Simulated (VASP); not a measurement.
# Ag4Hg2S3 (a cell with a defect) in VASP: a series of runs, part 2 of 2

VASP 6.6.1. Earlier steps stand in the parts before.

## Step 3: Single point, PBE

INCAR reads:

```
SYSTEM = Ag4Hg2S3
PREC     = Accurate       ! precision mode
ENCUT    = 400            ! plane-wave cutoff, eV
EDIFF    = 1E-6           ! SCF threshold, eV
ISMEAR   = -1             ! smearing method
SIGMA    = 0.1            ! smearing width, eV
LREAL    = .False.        ! projectors in reciprocal space
LASPH    = .True.         ! aspherical terms in the spheres
NELM     = 120            ! most SCF steps
ALGO     = Normal         ! electronic algorithm
ISIF     = 2              ! what is computed and relaxed
LWAVE    = .False.        ! write WAVECAR
LCHARG   = .True.         ! write CHGCAR
GGA      = PE             ! functional
LELF     = .True.         ! ELF
LVHAR    = .True.       
NBANDS   = 53             ! bands
GGA_COMPAT= .False.
```

KPOINTS reads:

```
regular mesh
0
Gamma
  4 2 3
  0 0 0
```

POSCAR reads:

```
Ag4Hg2S3
1.0
    4.1053540000     -0.0315260000      0.0043300000
   -0.0624760000      8.1162900000      0.0110380000
   -1.9622200000      0.0237930000      6.4202430000
Ag Hg S
4 2 3
Direct
    0.6351279929      0.1544581544      0.4228920910
    0.3304871116      0.6634821789      0.0655303038
    0.3785496637      0.8406380649      0.5955885030
    0.6737340674      0.3530132801      0.9221193296
    0.9706496102      0.9879940417      0.0108241400
    0.0134068207      0.5026009075      0.5090969671
    0.1983863659      0.3858336979      0.2306621657
    0.7793339402      0.8772656266      0.2596582756
    0.1908026519      0.1248929667      0.7291937791
```

Potentials or basis: VASP PAW PBE potentials, release 64 (Ag, Hg, S).

On the command line:

```sh
cat potpaw_PBE.64/Ag/POTCAR potpaw_PBE.64/Hg/POTCAR potpaw_PBE.64/S/POTCAR > POTCAR
mpirun -np 1 vasp_std > vasp.out
```

OUTCAR:

```text
SYSTEM = Ag4Hg2S3
   PREC = Accurate
   ENCUT = 400
   EDIFF = 1E-6
   ISMEAR = -1
   LREAL = .False.
   LASPH = .True.
   NELM = 120
   ISIF = 2
   GGA = PE

 ion  position               nearest neighbor table
   1  0.635  0.154  0.423-   9 2.60   8 2.66   7 2.67   3 3.09   9 3.13   6 3.18   5 3.53   5 3.70

   2  0.330  0.663  0.066-   8 2.58   7 2.62   5 3.01   4 3.19   3 3.51   4 3.59   6 3.69
   3  0.379  0.841  0.596-   9 2.68   8 2.83   6 3.08   1 3.09   8 3.17   5 3.33   2 3.51
   4  0.674  0.353  0.922-   7 2.53   9 2.73   2 3.19   5 3.21   6 3.49   2 3.59   6 3.64
   5  0.971  0.988  0.011-   8 2.22   9 2.56   2 3.01   4 3.21   3 3.33   1 3.53   1 3.70
[... 994 lines left out ...]
  in kB       -9.1347290    -27.1780758     -3.4112211     -4.6633930     -1.9833323    -24.3206347
  external PRESSURE =     -13.2413420 kB  Pullay stress =       0.0000000 kB

 VOLUME and BASIS-vectors are now :
 -----------------------------------------------------------------------------
  energy-cutoff  :      400.00
  volume of cell :      213.98
      direct lattice vectors                 reciprocal lattice vectors
     4.105354000 -0.031526000  0.004330000     0.243519479  0.001773307  0.074420329
    -0.062476000  8.116290000  0.011038000     0.000946386  0.123216516 -0.000167388
    -1.962220000  0.023793000  6.420243000    -0.000165864 -0.000213036  0.155707441

 POSITION                                       TOTAL-FORCE (eV/Angst)
 -----------------------------------------------------------------------------------
      1.76797      1.24367      2.71953        -0.093624      0.235312     -0.059611
      1.18673      5.37615      0.42947         0.193206     -0.465380     -0.058745
      0.33288      6.82510      3.83474        -0.426595     -0.084050      0.131419
      0.93446      2.86586      5.92704        -0.205841     -0.147621     -0.101253
      3.90190      7.98850      0.08460         1.685635      1.449094     -2.360287
     -0.97532      4.09095      3.27413        -0.506058      0.933218      1.592983
      0.33773      3.13077      1.48603         0.784325     -0.522042     -1.226027
      2.63513      7.10175      1.68013        -1.379213     -1.060084      1.583807
     -0.65533      1.02500      4.68381        -0.051833     -0.338447      0.497715
 -----------------------------------------------------------------------------------
    total drift:                               -0.000163      0.000097     -0.000412

  FREE ENERGIE OF THE ION-ELECTRON SYSTEM (eV)
  ---------------------------------------------------
  free  energy   TOTEN  =       -22.0501646450 eV

  energy  without entropy=      -22.0164341169  energy(sigma->0) =      -22.03329938
```

OSZICAR:

```text
N       E                     dE             d eps       ncg     rms          rms(c)
DAV:   1     0.512877515375E+03    0.51288E+03   -0.36139E+04  1484   0.122E+03
DAV:   2     0.589137987853E+01   -0.50699E+03   -0.48725E+03  1570   0.310E+02
DAV:   3    -0.236484738293E+02   -0.29540E+02   -0.29126E+02  1710   0.712E+01
DAV:   4    -0.241438508917E+02   -0.49538E+00   -0.49414E+00  1622   0.942E+00
DAV:   5    -0.241517539974E+02   -0.79031E-02   -0.79021E-02  1677   0.121E+00    0.166E+01
DAV:   6    -0.219752460327E+02    0.21765E+01   -0.55679E+00  1849   0.193E+01    0.126E+01
DAV:   7    -0.220932819472E+02   -0.11804E+00   -0.24166E+00  1579   0.596E+00    0.614E+00
DAV:   8    -0.220537645932E+02    0.39517E-01   -0.24310E-01  1804   0.313E+00    0.122E+00
DAV:   9    -0.220496407539E+02    0.41238E-02   -0.32346E-02  1607   0.115E+00    0.332E-01
DAV:  10    -0.220500688061E+02   -0.42805E-03   -0.44700E-03  1612   0.268E-01    0.222E-01
DAV:  11    -0.220501639462E+02   -0.95140E-04   -0.63332E-04  1637   0.158E-01    0.446E-02
DAV:  12    -0.220501624384E+02    0.15078E-05   -0.95672E-05  1628   0.605E-02    0.186E-02
DAV:  13    -0.220501646152E+02   -0.21768E-05   -0.15007E-05  1559   0.171E-02    0.915E-03
DAV:  14    -0.220501646450E+02   -0.29727E-07   -0.89564E-07   960   0.490E-03
   1 F= -.22050165E+02 E0= -.22033299E+02  d E =-.337305E-01
```

stdout:

```text
POSCAR found type information on POSCAR AgHgS
 POSCAR found :  3 types and       9 ions
 scaLAPACK will be used
 LDA part: xc-table for (Slater+PW92), standard interpolation
 POSCAR, INCAR and KPOINTS ok, starting setup
 FFT: planning ... GRIDC
 FFT: planning ... GRID_SOFT
 FFT: planning ... GRID
 WAVECAR not read
 entering main loop
```

Run time: 4.6 min. Hardware: 1 thread of Intel Xeon 8259CL, shared host; peak memory 0.3 GiB.

What came out:

| Item | Value |
| --- | --- |
| Free energy | -22.0502 eV |
| Pressure | -1.3 GPa |
| Largest force | 3.242 eV/Å |
| Band gap on the k mesh | 0.02 eV |

Forces in eV/Å, atoms in the order of the input:
```
Ag  -0.094  0.235 -0.060
Ag   0.193 -0.465 -0.059
Ag  -0.427 -0.084  0.131
Ag  -0.206 -0.148 -0.101
Hg   1.686  1.449 -2.360
Hg  -0.506  0.933  1.593
S    0.784 -0.522 -1.226
S   -1.379 -1.060  1.584
S   -0.052 -0.338  0.498
```

Levels at points of the mesh, in eV from the valence-band top:
```
           k point  band 40  band 41  band 42  band 43  band 44  band 45  band 46  band 47
(0.00, 0.00, 0.00)    -1.44    -1.19    -0.73    -0.56     1.24     1.51     1.99     2.21
(0.50, 0.00, 0.00)    -1.43    -1.22    -1.02    -0.25     0.73     1.64     2.03     2.66
(0.00, 0.50, 0.00)    -1.31    -0.99    -0.77    -0.54     0.02     2.07     2.65     3.07
(0.50, 0.50, 0.00)    -1.39    -1.29    -0.95    -0.24     0.78     1.19     1.94     2.27
```

Caveat: the smearing spreads over this small gap; spin-orbit coupling is left out, which moves the levels of the heavy elements.

## Step 4: Single point, PBE

INCAR reads:

```
  PREC = Accurate
  ENCUT = 400
  EDIFF = 1E-6
  ISMEAR = -1
  SIGMA = 0.1
  LREAL = F
  LASPH = T
  NELM = 120
  ALGO = Normal
  ISIF = 2
  LWAVE = F
  LCHARG = F
  GGA = PE
  NBANDS = 53
  GGA_COMPAT = F
```

KPOINTS reads:

```
Automatic mesh
0
Gamma
  4 2 3
```

POSCAR reads:

```
Ag4Hg2S3
1.0
    4.1053540000     -0.0315260000      0.0043300000
   -0.0624760000      8.1162900000      0.0110380000
   -1.9622200000      0.0237930000      6.4202430000
Ag Hg S
4 2 3
Direct
    0.6367034808      0.1553480465      0.4249954935
    0.3324590814      0.6640455259      0.0651890774
    0.3776316960      0.8385477227      0.5946589506
    0.6755457536      0.3522436863      0.9215881425
    0.9700547465      0.9891424011      0.0097662206
    0.0121587337      0.5029422542      0.5088104728
    0.1916122926      0.3863888823      0.2212225236
    0.7676300615      0.8724500549      0.2656516363
    0.1932370594      0.1226260640      0.7294285804
```

On the command line:

```sh
cat potpaw_PBE.64/Ag/POTCAR potpaw_PBE.64/Hg/POTCAR potpaw_PBE.64/S/POTCAR > POTCAR
mpirun -np 1 vasp_std > vasp.out
```

It took 3.7 min on 1 thread of Intel Xeon 8259CL, shared host; peak memory 0.3 GiB.

The run converged. Its results:

| Item | Value |
| --- | --- |
| Free energy | -22.2644 eV |
| Pressure | -1.9 GPa |
| Largest force | 1.904 eV/Å |
| Band gap on the k mesh | 0.01 eV |

Forces in eV/Å, atoms in the order of the input:
```
Ag  -0.110  0.242 -0.097
Ag   0.146 -0.494 -0.074
Ag  -0.402 -0.060  0.113
Ag  -0.325 -0.191 -0.214
Hg   0.957  0.894 -1.381
Hg  -0.362  0.783  1.378
S    0.753 -0.452 -0.842
S   -0.644 -0.441  0.701
S   -0.014 -0.280  0.415
```

Stress tensor (GPa, compression positive):
```
-1.49 -0.64 -1.32
-0.64 -2.97  0.34
-1.32  0.34 -1.36
```

Levels at points of the mesh, in eV from the valence-band top:
| k point | band 39 | band 40 | band 41 | band 42 | band 43 | band 44 | band 45 | band 46 | band 47 | band 48 |
| --- | --- | --- | --- | --- | --- | --- | --- | --- | --- | --- |
| (0.00, 0.00, 0.00) | -1.90 | -1.41 | -1.12 | -0.66 | -0.50 | 1.18 | 1.50 | 2.05 | 2.28 | 3.58 |
| (0.50, 0.00, 0.00) | -2.12 | -1.38 | -1.21 | -0.99 | -0.24 | 0.70 | 1.59 | 2.14 | 2.63 | 2.83 |
| (0.00, 0.50, 0.00) | -1.67 | -1.27 | -0.98 | -0.75 | -0.50 | 0.01 | 2.09 | 2.68 | 3.08 | 3.22 |
| (0.50, 0.50, 0.00) | -1.89 | -1.34 | -1.27 | -0.94 | -0.24 | 0.71 | 1.27 | 1.95 | 2.29 | 3.25 |

Caveat: the smearing spreads over this small gap; spin-orbit coupling is left out, which moves the levels of the heavy elements.

## Step 5: The runs side by side

| cell | gap on the mesh (eV) | pressure (GPa) | largest force (eV/Å) |
| --- | --- | --- | --- |
| as given, atomic positions A | 0.03 | -0.6 | 4.57 |
| as given, atomic positions B | 0.02 | -1.3 | 3.24 |
| as given, atomic positions C | 0.01 | -1.9 | 1.90 |

Alike in all rows: task single point; level PBE; potentials or basis VASP PAW PBE potentials, release 64 (Ag, Hg, S); no spin polarisation; k mesh 4 × 2 × 3; cutoff (eV) 400; smearing fermi-dirac 0.1 eV.

Caveats: the smearing spreads over this small gap; spin-orbit coupling is left out, which moves the levels of the heavy elements.

Total energies depend on the potentials used, so only differences within one code and one set of settings carry meaning.
